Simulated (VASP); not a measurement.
Wanted: the native input for a VASP 6.6.1 run.

- Task: single point
- Functional: LDA
- Potentials or basis: VASP PAW LDA potentials, release 64 (Pt)
- Cutoff: 520 eV
- k mesh: 22 × 22 × 22
- Occupations: gaussian, width 0.15 eV
- Spin: no spin polarisation
- Dipole correction: no
- Further INCAR settings: ALGO = Normal; EDIFF = 1e-06; NBANDS = 11

The structure of Pt lies in POSCAR:

```
Pt
1.0
   -1.5366934000      1.5366934000      1.6079833000
    1.5366934000     -1.5366934000      1.6079833000
    1.5366934000      1.5366934000     -1.6079833000
Pt
1
Direct
    0.0000000000      0.0000000000      0.0000000000
```

This cell differs from its parent crystal: strain -0.030 along x and y, +0.015 along z.

One way to write it, as run:

INCAR

```
SYSTEM = Pt
ALGO = Normal
EDIFF = 1E-6
ENCUT = 520
GGA = CA
ISIF = 2
ISMEAR = 0
LASPH = .TRUE.
LCHARG = .TRUE.
LELF = .TRUE.
LREAL = .FALSE.
LVHAR = .TRUE.
LWAVE = .FALSE.
NBANDS = 11
NELM = 100
PREC = Accurate
SIGMA = 0.15
```

KPOINTS

```
k-points
0
G
  22 22 22
  0 0 0
```

Potentials or basis: VASP PAW LDA potentials, release 64 (Pt).

Launch:

```bash
$ cat potpaw_LDA.64/Pt/POTCAR > POTCAR
$ mpirun -np 1 vasp_std > vasp.out
```

It gave:

```json
{"Pressure": "-4.4 GPa", "Band gap on the k mesh": "zero (bands 5 and 6 overlap by 2.31 eV)"}
```

Caveat: the cell differs from its parent crystal (strain -0.030 along x and y, +0.015 along z); the cell stands under tension; spin-orbit coupling is left out, which moves the levels of the heavy elements.

Run time: 67 s on 1 thread of AMD EPYC 7R13 Processor (Zen 3), with other jobs on the host, peak memory 0.21 GiB.
